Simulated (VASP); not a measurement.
# ZrH2 in VASP: notebook

The runs below take ZrH2 through single point, with PBEsol.

Program: VASP 6.6.1. These are calculated values, not measurements. Logs are shortened: lines on timing, memory, paths and dates and some standing lists are left out, and cuts for length are marked.

### Step 1. The cell of the first run

It takes space group Fm-3m (No. 225, cubic). The conventional cell has a = 4.913 Å, b = 4.913 Å, c = 4.913 Å, α = 90.00°, β = 90.00°, γ = 90.00°. Within 2.8 Å of Zr (site symmetry m-3m) lie 8 H at 2.13 Å. Within 2.8 Å of H (site symmetry -43m) lie 4 Zr at 2.13 Å and 6 H at 2.46 Å.

### Step 2. Single point, PBEsol

INCAR reads:

```
SYSTEM = ZrH2
  ALGO = Normal
  EDIFF = 1E-6
  ENCUT = 520
  GGA = PS
  ISIF = 2
  ISMEAR = -1
  LASPH = .True.
  LCHARG = .False.
  LREAL = .False.
  LWAVE = .False.
  NBANDS = 14
  NELM = 100
  PREC = Accurate
  SIGMA = 0.05
```

KPOINTS reads:

```
k-points
0
Gamma
  10 10 10
  0 0 0
```

POSCAR reads:

```
ZrH2
1.0
    0.0000000000      2.4564767021      2.4564767021
    2.4564767021      0.0000000000      2.4564767021
    2.4564767021      2.4564767021      0.0000000000
Zr H
1 2
Direct
    0.0000000000      0.0000000000      0.0000000000
    0.2500000000      0.2500000000      0.2500000000
    0.7500000000      0.7500000000      0.7500000000
```

Potentials or basis: VASP PAW PBE potentials, release 64 (Zr_sv, H).

Command:

```sh
cat potpaw_PBE.64/Zr_sv/POTCAR potpaw_PBE.64/H/POTCAR > POTCAR
mpirun -np 1 vasp_std > vasp.out
```

OUTCAR:

```text
SYSTEM = ZrH2
   EDIFF = 1E-6
   ENCUT = 520
   GGA = PS
   ISIF = 2
   ISMEAR = -1
   LASPH = .True.
   LREAL = .False.
   NELM = 100
   PREC = Accurate

 ion  position               nearest neighbor table
   1  0.000  0.000  0.000-   3 2.13   3 2.13   3 2.13   2 2.13   3 2.13   2 2.13   2 2.13   2 2.13

   2  0.250  0.250  0.250-   1 2.13   1 2.13   1 2.13   1 2.13
   3  0.750  0.750  0.750-   1 2.13   1 2.13   1 2.13   1 2.13

  LATTYP: Found a face centered cubic cell.
 ALAT       =     4.9129534042

  Lattice vectors:

 A1 = (   0.0000000000,   2.4564767021,   2.4564767021)
 A2 = (   2.4564767021,   0.0000000000,   2.4564767021)
 A3 = (   2.4564767021,   2.4564767021,   0.0000000000)

Analysis of symmetry for initial positions (statically):
=====================================================================
 Subroutine PRICEL returns:
 Original cell was already a primitive cell.

 Routine SETGRP: Setting up the symmetry group for a
 face centered cubic supercell.

 Subroutine GETGRP returns: Found 48 space group operations
[... 9 lines left out ...]

 Routine SETGRP: Setting up the symmetry group for a
 face centered cubic supercell.

 Subroutine GETGRP returns: Found 48 space group operations
[... 11 lines left out ...]
                                     Primitive cell

  volume of cell :      29.6461

  direct lattice vectors                    reciprocal lattice vectors
     0.000000000  2.456476702  2.456476702    -0.203543555  0.203543555  0.203543555
     2.456476702  0.000000000  2.456476702     0.203543555 -0.203543555  0.203543555
     2.456476702  2.456476702  0.000000000     0.203543555  0.203543555 -0.203543555

  length of vectors
     3.473982668  3.473982668  3.473982668     0.352547778  0.352547778  0.352547778

  position of ions in fractional coordinates (direct lattice)
     0.000000000  0.000000000  0.000000000
     0.250000000  0.250000000  0.250000000
     0.750000000  0.750000000  0.750000000

  ion indices of the primitive-cell ions
   primitive index   ion index
                 1           1
                 2           2
                 3           3

----------------------------------------------------------------------------------------

 KPOINTS: k-points

Automatic generation of k-mesh.
 Grid dimensions read from file:
 generate k-points for:   10   10   10

 Generating k-lattice:

  Cartesian coordinates                     Fractional coordinates (reciprocal lattice)
    -0.020354355  0.020354355  0.020354355     0.100000000  0.000000000  0.000000000
     0.020354355 -0.020354355  0.020354355     0.000000000  0.100000000  0.000000000
     0.020354355  0.020354355 -0.020354355     0.000000000  0.000000000  0.100000000

  Length of vectors
     0.035254778  0.035254778  0.035254778

  Shift w.r.t. Gamma in fractional coordinates (k-lattice)
     0.000000000  0.000000000  0.000000000

 Subroutine IBZKPT returns following result:
 ===========================================

 Found     47 irreducible k-points:

 Following reciprocal coordinates:
            Coordinates               Weight
  0.000000  0.000000  0.000000      1.000000
  0.100000  0.000000  0.000000      8.000000
  0.200000  0.000000  0.000000      8.000000
  0.300000  0.000000  0.000000      8.000000
  0.400000  0.000000  0.000000      8.000000
  0.500000  0.000000  0.000000      4.000000
[... 16 lines left out ...]
  0.300000  0.300000  0.000000      6.000000
  0.400000  0.300000  0.000000     24.000000
 [... further k-points ...]
   k-points           NKPTS =     47   k-points in BZ     NKDIM =     47   number of bands    NBANDS=     14
   number of dos      NEDOS =    301   number of ions     NIONS =      3
   total plane-waves  NPLWV =  21952
   dimension x,y,z NGX =    28 NGY =   28 NGZ =   28
   dimension x,y,z NGXF=    56 NGYF=   56 NGZF=   56
   ions per type =               1   2
   NGX,Y,Z   is equivalent  to a cutoff of  13.40, 13.40, 13.40 a.u.
   NGXF,Y,Z  is equivalent  to a cutoff of  26.80, 26.80, 26.80 a.u.
 SYSTEM =  ZrH2
   PREC   = accura    normal or accurate (medium, high low for compatibility)
   ISTART =      0    job   : 0-new  1-cont  2-samecut
   ICHARG =      2    charge: 1-file 2-atom 10-const
   ISPIN  =      1    spin polarized calculation?
   LNONCOLLINEAR =      F non collinear calculations
   LSORBIT =      F    spin-orbit coupling
   LASPH  =      T    aspherical Exc in radial PAW
   ENCUT  =  520.0 eV  38.22 Ry    6.18 a.u.   6.46  6.46  6.46*2*pi/ulx,y,z
   NELM   =    100;   NELMIN=  2; NELMDL= -5     # of ELM steps
   EDIFF  = 0.1E-05   stopping-criterion for ELM
   LREAL  =      F    real-space projection
   EDIFFG = 0.1E-04   stopping-criterion for IOM
   NSW    =      0    number of steps for IOM
   IBRION =     -1    ionic relax: 0-MD 1-quasi-New 2-CG
   NFREE  =      0    steps in history (QN), initial steepest desc. (CG)
   ISIF   =      2    stress and relaxation
   ISYM   =      2    0-nonsym 1-usesym 2-fastsym
   POTIM  = 0.5000    time-step for ionic-motion
   TEBEG  =    0.0;   TEEND  =   0.0 temperature during run
   PSTRESS=    0.0 pullay stress
   NELECT =      14.0000    total number of electrons
   NUPDOWN=      -1.0000    fix difference up-down
   EMIN   =  10.00;   EMAX   =-10.00  energy-range for DOS
   EFERMI =   0.00;   METHOD = LEGACY
   ISMEAR =    -1;   SIGMA  =   0.05  broadening in eV -4-tet -1-fermi 0-gaus
   EFERMI_NEDOS =   21; number of points for ismear=-14 and -15
   IALGO  =     38    algorithm
   IMIX   =      4    mixing-type and parameters
     AMIX     =   0.40;   BMIX     =  1.00
     AMIX_MAG =   1.60;   BMIX_MAG =  1.00
  volume/ion in A,a.u.               =       9.88        66.69
  Fermi-wavevector in a.u.,A,eV,Ry     =   1.274857  2.409131 22.113015  1.625261
  Thomas-Fermi vector in A             =   2.407602
   LORBIT       =      0    0 simple, 1 ext, 2 COOP (PROOUT), +10 PAW based schemes
   GGA     = PS    functional components
   LHFCALC =     F    Hartree Fock is set to
   AEXX    =    0.0000 exact exchange contribution
   IVDW    =     0    specifies the selected vdW correction
   LEPSILON=     F    determine dielectric tensor
   LRPA    =     F    only Hartree local field effects (RPA)
 non-spin polarized calculation
  energy-cutoff  :      520.00
  volume of cell :       29.65
 maximum number of plane-waves:       821
 NGX is ok and might be reduce to    28
   NGX = 13   NGY = 13   NGZ = 13

 number of electron      14.0000001 magnetization

 Free energy of the ion-electron system (eV)
  ---------------------------------------------------
  ext. energy  EPLUGINS =         0.00000000
  ---------------------------------------------------
  free energy    TOTEN  =       -17.49302159 eV

  energy without entropy =      -17.47844238  energy(sigma->0) =      -17.48573199

 E-fermi :   7.6864     XC(G=0): -11.0095

 val. band max:        7.6838740193   @ k =  -0.1000   0.1000   0.0000
 cond. band min:       7.7097750631   @ k =   0.5000   0.1000   0.0000
 fundamental gap:      0.0259010438
 Fermi energy:         7.6864360335

 k-point     1 :       0.0000    0.0000    0.0000
  band No.  band energies     occupation
      1     -41.6204      2.00000
      2     -19.4394      2.00000
      3     -19.4394      2.00000
      4     -19.4394      2.00000
      5      -1.6521      2.00000
      6       6.4595      2.00000
      7       7.3730      1.99622
      8       7.3730      1.99622
      9       7.3730      1.99622
     10       9.7664      0.00000
     11       9.7664      0.00000
     12      18.1905      0.00000
     13      19.6157      0.00000
     14      19.6157      0.00000

 k-point     2 :       0.1000    0.0000    0.0000
  band No.  band energies     occupation
      1     -41.6149      2.00000
      2     -19.4925      2.00000
      3     -19.4458      2.00000
      4     -19.4458      2.00000
      5      -1.4237      2.00000
      6       5.2079      2.00000
      7       7.4906      1.96096
      8       7.4906      1.96096
      9       8.9035      0.00000
     10       9.6623      0.00000
     11       9.6623      0.00000
     12      16.8667      0.00000
     13      20.0943      0.00000
     14      20.0943      0.00000

 k-point     3 :       0.2000    0.0000    0.0000
  band No.  band energies     occupation
      1     -41.6004      2.00000
      2     -19.6289      2.00000
      3     -19.4627      2.00000
      4     -19.4627      2.00000
      5      -0.8096      2.00000
      6       3.9775      2.00000
      7       7.7112      0.75764
      8       7.7112      0.75764
      9       9.5752      0.00000
     10       9.5752      0.00000
     11      10.8417      0.00000
     12      15.5608      0.00000
     13      19.8686      0.00000
     14      21.3660      0.00000

 k-point     4 :       0.3000    0.0000    0.0000
  band No.  band energies     occupation
      1     -41.5825      2.00000
      2     -19.7926      2.00000
      3     -19.4833      2.00000
      4     -19.4833      2.00000
      5      -0.0526      2.00000
      6       3.2428      2.00000
      7       7.7225      0.65386
      8       7.7225      0.65386
      9       9.9412      0.00000
     10       9.9412      0.00000
     11      12.1187      0.00000
     12      15.0944      0.00000
     13      17.6632      0.00000
     14      21.1295      0.00000

 k-point     5 :       0.4000    0.0000    0.0000
  band No.  band energies     occupation
      1     -41.5680      2.00000
      2     -19.9214      2.00000
      3     -19.5000      2.00000
      4     -19.5000      2.00000
      5       0.4445      2.00000
      6       3.1167      2.00000
      7       7.5728      1.81308
      8       7.5728      1.81308
      9      10.6341      0.00000
     10      10.6341      0.00000
     11      12.2879      0.00000
     12      14.2523      0.00000
     13      17.7124      0.00000
     14      19.2978      0.00000

 k-point     6 :       0.5000    0.0000    0.0000
  band No.  band energies     occupation
      1     -41.5624      2.00000
      2     -19.9698      2.00000
      3     -19.5063      2.00000
      4     -19.5063      2.00000
      5       0.5632      2.00000
      6       3.2255      2.00000
      7       7.4983      1.95464
      8       7.4983      1.95464
      9      11.0068      0.00000
     10      11.0068      0.00000
     11      12.2689      0.00000
     12      13.5480      0.00000
     13      18.3750      0.00000
     14      18.5485      0.00000

 k-point     7 :       0.1000    0.1000    0.0000
  band No.  band energies     occupation
      1     -41.6131      2.00000
      2     -19.4931      2.00000
      3     -19.4565      2.00000
      4     -19.4565      2.00000
      5      -1.3448      2.00000
      6       4.9556      2.00000
      7       7.5662      1.83434
      8       7.5662      1.83434
      9       9.2084      0.00000
     10       9.3221      0.00000
     11       9.8802      0.00000
     12      16.9047      0.00000
     13      19.8164      0.00000
     14      19.8164      0.00000
[... 205 lines left out ...]
 k-point    20 :      -0.4000    0.2000    0.0000
  band No.  band energies     occupation
      1     -41.5547      2.00000
      2     -19.8994      2.00000
      3     -19.6432      2.00000
      4     -19.5307      2.00000
      5       1.2094      2.00000
      6       2.7544      2.00000
      7       6.4548      2.00000
      8       8.2639      0.00002
      9      10.4458      0.00000
     10      11.5505      0.00000
     11      13.0830      0.00000
     12      14.8395      0.00000
     13      15.5445      0.00000
     14      18.6566      0.00000

 k-point    21 :      -0.3000    0.2000    0.0000
  band No.  band energies     occupation
      1     -41.5625      2.00000
      2     -19.8444      2.00000
      3     -19.6359      2.00000
      4     -19.5066      2.00000
      5       0.9870      2.00000
      6       2.6361      2.00000
      7       6.7665      2.00000
      8       8.3671      0.00000
      9       9.4717      0.00000
     10      11.5602      0.00000
     11      13.7638      0.00000
     12      14.8652      0.00000
     13      15.5097      0.00000
     14      19.0364      0.00000

 k-point    22 :      -0.2000    0.2000    0.0000
  band No.  band energies     occupation
      1     -41.5763      2.00000
      2     -19.7669      2.00000
      3     -19.5835      2.00000
      4     -19.4813      2.00000
      5       0.3399      2.00000
      6       2.8867      2.00000
      7       7.2336      1.99977
      8       8.5481      0.00000
      9       8.6879      0.00000
     10      10.8495      0.00000
     11      13.3145      0.00000
     12      15.4180      0.00000
     13      16.3714      0.00000
     14      18.9858      0.00000

 k-point    23 :       0.3000    0.3000    0.0000
  band No.  band energies     occupation
      1     -41.5700      2.00000
      2     -19.7895      2.00000
      3     -19.5554      2.00000
      4     -19.5554      2.00000
      5       0.7912      2.00000
      6       2.3600      2.00000
      7       6.6785      2.00000
      8       9.0960      0.00000
      9       9.0960      0.00000
     10      10.6229      0.00000
     11      14.0925      0.00000
     12      16.4160      0.00000
     13      17.4726      0.00000
     14      17.4726      0.00000

 k-point    24 :       0.4000    0.3000    0.0000
  band No.  band energies     occupation
      1     -41.5585      2.00000
      2     -19.8590      2.00000
      3     -19.5935      2.00000
      4     -19.5752      2.00000
      5       1.5098      2.00000
      6       2.0296      2.00000
      7       6.0117      2.00000
      8       9.3996      0.00000
      9       9.8812      0.00000
     10      10.9775      0.00000
     11      14.8077      0.00000
     12      15.6885      0.00000
     13      16.4787      0.00000
     14      16.4892      0.00000

 [... further k-points ...]
[... 5 lines left out ...]
  --------------------------------------------------------------------------------------
  -------------------------------------------------------------------------------------
  Total       -2.0384578     -2.0384578     -2.0384578     -0.0000000      0.0000000      0.0000000
  in kB     -110.1651847   -110.1651847   -110.1651847     -0.0000000      0.0000000      0.0000000
  external PRESSURE =    -110.1651847 kB  Pullay stress =       0.0000000 kB

 VOLUME and BASIS-vectors are now :
 -----------------------------------------------------------------------------
  energy-cutoff  :      520.00
  volume of cell :       29.65
      direct lattice vectors                 reciprocal lattice vectors
     0.000000000  2.456476702  2.456476702    -0.203543555  0.203543555  0.203543555
     2.456476702  0.000000000  2.456476702     0.203543555 -0.203543555  0.203543555
     2.456476702  2.456476702  0.000000000     0.203543555  0.203543555 -0.203543555

 POSITION                                       TOTAL-FORCE (eV/Angst)
 -----------------------------------------------------------------------------------
      0.00000      0.00000      0.00000         0.000000     -0.000000      0.000000
      1.22824      1.22824      1.22824        -0.000000     -0.000000      0.000000
      3.68472      3.68472      3.68472         0.000000      0.000000     -0.000000
 -----------------------------------------------------------------------------------
    total drift:                               -0.000000     -0.000000      0.000000

  FREE ENERGIE OF THE ION-ELECTRON SYSTEM (eV)
  ---------------------------------------------------
  free  energy   TOTEN  =       -17.4930215893 eV

  energy  without entropy=      -17.4784423834  energy(sigma->0) =      -17.48573199
```

It took 12 s on 1 thread of Intel Xeon 6975P-C (Granite Rapids), shared host; peak memory 0.16 GiB.

Results:

```yaml
Free_energy: -17.4930 eV
Pressure: -11.0 GPa
Band_gap_on_the_k_mesh: zero (band 7 reaches 8.13 eV, above the bottom of band 8 at 7.37 eV)
```

Levels at points of the mesh, in eV from the Fermi level:
| k point | band 5 | band 6 | band 7 | band 8 | band 9 | band 10 |
| --- | --- | --- | --- | --- | --- | --- |
| (0.00, 0.00, 0.00) | -9.34 | -1.23 | -0.31 | -0.31 | -0.31 | 2.08 |
| (0.50, 0.00, 0.00) | -7.12 | -4.46 | -0.19 | -0.19 | 3.32 | 3.32 |
| (0.50, 0.50, 0.00) | -6.21 | -4.57 | -3.15 | 3.48 | 3.53 | 3.53 |

Caveat: the PAW data sets were made with another functional, which shifts forces and pressure a little.

### Step 3. Single point, PBEsol (volume scaled by 0.94)

INCAR, as its differences from that of step 2:

```diff
@@ -12,3 +12,3 @@
   NBANDS = 14
-  NELM = 100
+  NELM = 60
   PREC = Accurate
```

KPOINTS is that of step 2.

POSCAR reads:

```
ZrH2
1.0
    0.0000000000      2.3600433428      2.3600433428
    2.3600433428      0.0000000000      2.3600433428
    2.3600433428      2.3600433428      0.0000000000
Zr H
1 2
Direct
    0.0000000000      0.0000000000      0.0000000000
    0.2500000000      0.2500000000      0.2500000000
    0.7500000000      0.7500000000      0.7500000000
```

Potentials or basis: VASP PAW PBE potentials, release 64 (Zr_sv, H).

Command:

```sh
cat potpaw_PBE.64/Zr_sv/POTCAR potpaw_PBE.64/H/POTCAR > POTCAR
mpirun -np 1 vasp_std > vasp.out
```

It took 24 s on 1 thread of Intel Xeon Platinum 8175M at 2.50GHz (Skylake/Cascade Lake), shared host; peak memory 0.16 GiB.

The run converged. Its results:

| Item | Value |
| --- | --- |
| Free energy | -17.5766 eV |
| Pressure | 4.1 GPa |
| Band gap on the k mesh | zero (band 7 reaches 9.36 eV, above the bottom of band 8 at 8.55 eV) |

Levels at points of the mesh, in eV from the Fermi level:
| k point | band 4 | band 5 | band 6 | band 7 | band 8 | band 9 | band 10 | band 11 |
| --- | --- | --- | --- | --- | --- | --- | --- | --- |
| (0.00, 0.00, 0.00) | -26.75 | -9.83 | -1.28 | -0.35 | -0.35 | -0.35 | 2.44 | 2.44 |
| (0.50, 0.00, 0.00) | -26.85 | -7.65 | -4.37 | -0.23 | -0.23 | 3.92 | 3.92 | 4.72 |
| (0.50, 0.50, 0.00) | -27.02 | -6.80 | -4.44 | -3.57 | 4.11 | 4.18 | 4.18 | 7.00 |

Caveat: the PAW data sets were made with another functional, which shifts forces and pressure a little.

(Continued in part 2 of 2.)
